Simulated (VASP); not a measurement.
# BaTeH6 in VASP: further runs

The runs below take BaTeH6 through single point, relaxation of cell and atoms, with r2SCAN+rVV10, PBEsol.

Program: VASP 6.6.1. These are calculated values, not measurements. Logs are shortened: lines on timing, memory, paths and dates and some standing lists are left out, and cuts for length are marked.

**1. The cell of the first run**

Symmetry: Fm-3m, No. 225, cubic system. Conventional cell: a = 9.069 Å, b = 9.069 Å, c = 9.069 Å, α = 90.00°, β = 90.00°, γ = 90.00°. Within 3.4 Å of Ba (site symmetry m-3m) lie 6 H at 2.61 Å. Te (site symmetry m-3m) has 6 H at 1.93 Å within 2.6 Å. Within 2.8 Å of H (site symmetry 4mm) lie 1 Te at 1.93 Å and 1 Ba at 2.61 Å and 4 H at 2.72 Å.

**2. Single point, r2SCAN+rVV10**

File POSCAR:

```
BaTeH6
1.0
    0.0000000000      4.5343641044      4.5343641044
    4.5343641044      0.0000000000      4.5343641044
    4.5343641044      4.5343641044      0.0000000000
Ba Te H
1 1 6
Direct
    0.5000000000      0.5000000000      0.5000000000
    0.0000000000      0.0000000000      0.0000000000
    0.7875541483      0.2124458517      0.2124458517
    0.2124458517      0.7875541483      0.7875541483
    0.2124458517      0.7875541483      0.2124458517
    0.7875541483      0.2124458517      0.7875541483
    0.2124458517      0.2124458517      0.7875541483
    0.7875541483      0.7875541483      0.2124458517
```

File INCAR.step1:

```
SYSTEM = BaTeH6
  PREC = Accurate
  ENCUT = 520
  ISMEAR = -1
  SIGMA = 0.03
  LREAL = .False.
  LASPH = .True.
  NELM = 60
  NBANDS = 21
  GGA = PE
  ALGO = Normal
  EDIFF = 1E-4
  LWAVE = .True.
  LCHARG = .False.
```

File INCAR.step2:

```
SYSTEM = BaTeH6
  PREC = Accurate
  ENCUT = 520
  EDIFF = 1E-6
  ISMEAR = -1
  SIGMA = 0.03
  LREAL = .False.
  LASPH = .True.
  NELM = 60
  ALGO = Normal
  ISIF = 2
  LWAVE = .False.
  LCHARG = .False.
  METAGGA = R2SCAN
  LMIXTAU = .True.
  LUSE_VDW = .True.
  IVDW_NL = 2
  BPARAM = 11.95
  CPARAM = 0.0093
  NBANDS = 21
  ISTART = 1
```

File KPOINTS:

```
Automatic mesh
0
Gamma
  6 6 6
  0 0 0
```

Potentials or basis: VASP PAW PBE potentials, release 64 (Ba_sv, Te, H).

The run is started by

```bash
$ cat potpaw_PBE.64/Ba_sv/POTCAR potpaw_PBE.64/Te/POTCAR potpaw_PBE.64/H/POTCAR > POTCAR
$ cp INCAR.step1 INCAR
$ mpirun -np 1 vasp_std > vasp.out
$ cp INCAR.step2 INCAR
$ mpirun -np 1 vasp_std > vasp.out
```

OUTCAR:

```text
SYSTEM = BaTeH6
   PREC = Accurate
   ENCUT = 520
   EDIFF = 1E-6
   ISMEAR = -1
   LREAL = .False.
   LASPH = .True.
   NELM = 60
   ISIF = 2
   METAGGA = R2SCAN
   IVDW_NL = 2
   BPARAM = 11.95
   ISTART = 1

 ion  position               nearest neighbor table
   1  0.500  0.500  0.500-   3 2.61   4 2.61   5 2.61   6 2.61   7 2.61   8 2.61
   2  0.000  0.000  0.000-   3 1.93   4 1.93   5 1.93   6 1.93   7 1.93   8 1.93
   3  0.788  0.212  0.212-   2 1.93   1 2.61
   4  0.212  0.788  0.788-   2 1.93   1 2.61
   5  0.212  0.788  0.212-   2 1.93   1 2.61
   6  0.788  0.212  0.788-   2 1.93   1 2.61
   7  0.212  0.212  0.788-   2 1.93   1 2.61
   8  0.788  0.788  0.212-   2 1.93   1 2.61

  LATTYP: Found a face centered cubic cell.
 ALAT       =     9.0687282088

  Lattice vectors:

 A1 = (   0.0000000000,   4.5343641044,   4.5343641044)
 A2 = (   4.5343641044,   0.0000000000,   4.5343641044)
 A3 = (   4.5343641044,   4.5343641044,   0.0000000000)

Analysis of symmetry for initial positions (statically):
=====================================================================
 Subroutine PRICEL returns:
 Original cell was already a primitive cell.

 Routine SETGRP: Setting up the symmetry group for a
 face centered cubic supercell.

 Subroutine GETGRP returns: Found 48 space group operations
 (whereof 48 operations were pure point group operations)
 out of a pool of 48 trial point group operations.

The static configuration has the point symmetry O_h .

Analysis of symmetry for dynamics (positions and initial velocities):
=====================================================================
 Subroutine PRICEL returns:
 Original cell was already a primitive cell.

 Routine SETGRP: Setting up the symmetry group for a
 face centered cubic supercell.

 Subroutine GETGRP returns: Found 48 space group operations
 (whereof 48 operations were pure point group operations)
 out of a pool of 48 trial point group operations.

The dynamic configuration has the point symmetry O_h .

 Subroutine INISYM returns: Found 48 space group operations
 (whereof 48 operations are pure point group operations),
 and found     1 'primitive' translations

----------------------------------------------------------------------------------------

                                     Primitive cell

  volume of cell :     186.4572

  direct lattice vectors                    reciprocal lattice vectors
     0.000000000  4.534364104  4.534364104    -0.110269045  0.110269045  0.110269045
     4.534364104  0.000000000  4.534364104     0.110269045 -0.110269045  0.110269045
     4.534364104  4.534364104  0.000000000     0.110269045  0.110269045 -0.110269045

  length of vectors
     6.412559213  6.412559213  6.412559213     0.190991589  0.190991589  0.190991589

  position of ions in fractional coordinates (direct lattice)
     0.500000000  0.500000000  0.500000000
     0.000000000  0.000000000  0.000000000
     0.787554148  0.212445852  0.212445852
     0.212445852  0.787554148  0.787554148
     0.212445852  0.787554148  0.212445852
     0.787554148  0.212445852  0.787554148
     0.212445852  0.212445852  0.787554148
     0.787554148  0.787554148  0.212445852

  ion indices of the primitive-cell ions
   primitive index   ion index
                 1           1
                 2           2
                 3           3
                 4           4
                 5           5
                 6           6
                 7           7
                 8           8

----------------------------------------------------------------------------------------

 KPOINTS: Automatic mesh

Automatic generation of k-mesh.
 Grid dimensions read from file:
 generate k-points for:    6    6    6

 Generating k-lattice:

  Cartesian coordinates                     Fractional coordinates (reciprocal lattice)
    -0.018378174  0.018378174  0.018378174     0.166666667  0.000000000  0.000000000
     0.018378174 -0.018378174  0.018378174     0.000000000  0.166666667  0.000000000
     0.018378174  0.018378174 -0.018378174     0.000000000  0.000000000  0.166666667

  Length of vectors
     0.031831931  0.031831931  0.031831931

  Shift w.r.t. Gamma in fractional coordinates (k-lattice)
     0.000000000  0.000000000  0.000000000

 Subroutine IBZKPT returns following result:
 ===========================================

 Found     16 irreducible k-points:

 Following reciprocal coordinates:
            Coordinates               Weight
  0.000000  0.000000  0.000000      1.000000
  0.166667  0.000000  0.000000      8.000000
  0.333333  0.000000  0.000000      8.000000
  0.500000  0.000000  0.000000      4.000000
  0.166667  0.166667  0.000000      6.000000
  0.333333  0.166667  0.000000     24.000000
[... 8 lines left out ...]
 -0.333333  0.333333  0.166667     24.000000
 -0.333333  0.500000  0.166667     12.000000
   k-points           NKPTS =     16   k-points in BZ     NKDIM =     16   number of bands    NBANDS=     21
   number of dos      NEDOS =    301   number of ions     NIONS =      8
   total plane-waves  NPLWV = 110592
   dimension x,y,z NGX =    48 NGY =   48 NGZ =   48
   dimension x,y,z NGXF=    96 NGYF=   96 NGZF=   96
   ions per type =               1   1   6
   NGX,Y,Z   is equivalent  to a cutoff of  12.44, 12.44, 12.44 a.u.
   NGXF,Y,Z  is equivalent  to a cutoff of  24.89, 24.89, 24.89 a.u.
 SYSTEM =  BaTeH6
   PREC   = accura    normal or accurate (medium, high low for compatibility)
   ISTART =      1    job   : 0-new  1-cont  2-samecut
   ICHARG =      0    charge: 1-file 2-atom 10-const
   ISPIN  =      1    spin polarized calculation?
   LNONCOLLINEAR =      F non collinear calculations
   LSORBIT =      F    spin-orbit coupling
   LASPH  =      T    aspherical Exc in radial PAW
   ENCUT  =  520.0 eV  38.22 Ry    6.18 a.u.  11.92 11.92 11.92*2*pi/ulx,y,z
   NELM   =     60;   NELMIN=  2; NELMDL=  0     # of ELM steps
   EDIFF  = 0.1E-05   stopping-criterion for ELM
   LREAL  =      F    real-space projection
   EDIFFG = 0.1E-04   stopping-criterion for IOM
   NSW    =      0    number of steps for IOM
   IBRION =     -1    ionic relax: 0-MD 1-quasi-New 2-CG
   NFREE  =      0    steps in history (QN), initial steepest desc. (CG)
   ISIF   =      2    stress and relaxation
   ISYM   =      2    0-nonsym 1-usesym 2-fastsym
   POTIM  = 0.5000    time-step for ionic-motion
   TEBEG  =    0.0;   TEEND  =   0.0 temperature during run
   PSTRESS=    0.0 pullay stress
   NELECT =      22.0000    total number of electrons
   NUPDOWN=      -1.0000    fix difference up-down
   EMIN   =  10.00;   EMAX   =-10.00  energy-range for DOS
   EFERMI =   0.00;   METHOD = LEGACY
   ISMEAR =    -1;   SIGMA  =   0.03  broadening in eV -4-tet -1-fermi 0-gaus
   EFERMI_NEDOS =   21; number of points for ismear=-14 and -15
   IALGO  =     38    algorithm
   IMIX   =      4    mixing-type and parameters
     AMIX     =   0.40;   BMIX     =  1.00
     AMIX_MAG =   1.60;   BMIX_MAG =  1.00
  volume/ion in A,a.u.               =      23.31       157.28
  Fermi-wavevector in a.u.,A,eV,Ry     =   0.802952  1.517358  8.772100  0.644731
  Thomas-Fermi vector in A             =   1.910727
   LORBIT       =      0    0 simple, 1 ext, 2 COOP (PROOUT), +10 PAW based schemes
   METAGGA = R2SCAN    functional components
   LHFCALC =     F    Hartree Fock is set to
   AEXX    =    0.0000 exact exchange contribution
   IVDW_NL    =     2    kernel type
   BPARAM     =11.9500
   IVDW    =     0    specifies the selected vdW correction
   LEPSILON=     F    determine dielectric tensor
   LRPA    =     F    only Hartree local field effects (RPA)
 non-spin polarized calculation
  energy-cutoff  :      520.00
  volume of cell :      186.46
 maximum number of plane-waves:      5040
   NGX = 23   NGY = 23   NGZ = 23

 number of electron      22.0000001 magnetization

 Free energy of the ion-electron system (eV)
  ---------------------------------------------------
  ext. energy  EPLUGINS =         0.00000000
  ---------------------------------------------------
  free energy    TOTEN  =       -69.32145315 eV

  energy without entropy =      -69.32145315  energy(sigma->0) =      -69.32145315

 E-fermi :   0.8581     XC(G=0):  -6.6206

 val. band max:        0.1550378754   @ k =   0.5000   0.0000   0.0000
 cond. band min:       1.7122183388   @ k =   0.5000   0.5000   0.0000
 fundamental gap:      1.5571804634
 Fermi energy:         0.8580822385

 k-point     1 :       0.0000    0.0000    0.0000
  band No.  band energies     occupation
      1     -29.0145      2.00000
      2     -13.8171      2.00000
      3     -13.8171      2.00000
      4     -13.8171      2.00000
      5     -13.2021      2.00000
      6      -5.8110      2.00000
[... 13 lines left out ...]
     20       6.0506      0.00000
     21       6.1797      0.00000

 k-point     2 :       0.1667    0.0000    0.0000
  band No.  band energies     occupation
      1     -29.0144      2.00000
      2     -13.8513      2.00000
      3     -13.8166      2.00000
      4     -13.8166      2.00000
      5     -13.1570      2.00000
      6      -5.9149      2.00000
[... 13 lines left out ...]
     20       6.2965      0.00000
     21       6.2965      0.00000

 k-point     3 :       0.3333    0.0000    0.0000
  band No.  band energies     occupation
      1     -29.0143      2.00000
      2     -13.9090      2.00000
      3     -13.8154      2.00000
      4     -13.8154      2.00000
      5     -13.0770      2.00000
      6      -6.1027      2.00000
[... 13 lines left out ...]
     20       5.4902      0.00000
     21       6.4664      0.00000
[... 265 lines left out ...]
 k-point    15 :      -0.3333    0.3333    0.1667
  band No.  band energies     occupation
      1     -29.0142      2.00000
      2     -13.8823      2.00000
      3     -13.8227      2.00000
      4     -13.8198      2.00000
      5     -13.1065      2.00000
      6      -6.0946      2.00000
[... 13 lines left out ...]
     20       5.7329      0.00000
     21       6.1976      0.00000

 k-point    16 :      -0.3333    0.5000    0.1667
  band No.  band energies     occupation
      1     -29.0142      2.00000
      2     -13.8506      2.00000
      3     -13.8269      2.00000
      4     -13.8237      2.00000
      5     -13.1433      2.00000
      6      -6.0310      2.00000
[... 13 lines left out ...]
     20       6.1496      0.00000
     21       6.4401      0.00000

------------------------ aborting loop because EDIFF is reached ----------------------------------------

  FORCE on cell =-STRESS in cart. coord.  units (eV):
  Direction    XX          YY          ZZ          XY          YZ          ZX
  --------------------------------------------------------------------------------------
  -------------------------------------------------------------------------------------
  Total        0.1073163      0.1073163      0.1073163      0.0000000     -0.0000000      0.0000000
  in kB        0.9221409      0.9221409      0.9221409      0.0000000     -0.0000000      0.0000000
  external PRESSURE =       0.9221409 kB  Pullay stress =       0.0000000 kB

 VOLUME and BASIS-vectors are now :
 -----------------------------------------------------------------------------
  energy-cutoff  :      520.00
  volume of cell :      186.46
      direct lattice vectors                 reciprocal lattice vectors
     0.000000000  4.534364104  4.534364104    -0.110269045  0.110269045  0.110269045
     4.534364104  0.000000000  4.534364104     0.110269045 -0.110269045  0.110269045
     4.534364104  4.534364104  0.000000000     0.110269045  0.110269045 -0.110269045

 POSITION                                       TOTAL-FORCE (eV/Angst)
 -----------------------------------------------------------------------------------
      4.53436      4.53436      4.53436         0.000000     -0.000000     -0.000000
      0.00000      0.00000      0.00000        -0.000000      0.000000     -0.000000
      1.92661      4.53436      4.53436        -0.017162      0.000000      0.000000
      7.14211      4.53436      4.53436         0.017162      0.000000      0.000000
      4.53436      1.92661      4.53436         0.000000     -0.017162      0.000000
      4.53436      7.14211      4.53436         0.000000      0.017162      0.000000
      4.53436      4.53436      1.92661         0.000000      0.000000     -0.017162
      4.53436      4.53436      7.14211         0.000000      0.000000      0.017162
 -----------------------------------------------------------------------------------
    total drift:                               -0.000000     -0.000000     -0.000000

  FREE ENERGIE OF THE ION-ELECTRON SYSTEM (eV)
  ---------------------------------------------------
  free  energy   TOTEN  =       -69.3214531511 eV

  energy  without entropy=      -69.3214531511  energy(sigma->0) =      -69.32145315
```

Wall time 4.3 min (1 thread of Intel Xeon 6975P-C (Granite Rapids), shared host); peak memory 0.78 GiB.

What came out:

- Free energy: -69.3215 eV
- Pressure: 0.1 GPa
- Largest force: 0.017 eV/Å
- Band gap on the k mesh: 1.56 eV (least direct gap 1.96 eV)

Forces on the atoms (eV/Å):
```
Ba   0.000  0.000  0.000
Te   0.000  0.000  0.000
H   -0.017  0.000  0.000
H    0.017  0.000  0.000
H    0.000 -0.017  0.000
H    0.000  0.017  0.000
H    0.000  0.000 -0.017
H    0.000  0.000  0.017
```

Caveat: the PAW data sets were made with another functional, which shifts forces and pressure a little; spin-orbit coupling is left out, which moves the levels of the heavy elements. A k mesh can miss the band edges.

(Continued in part 2 of 2.)
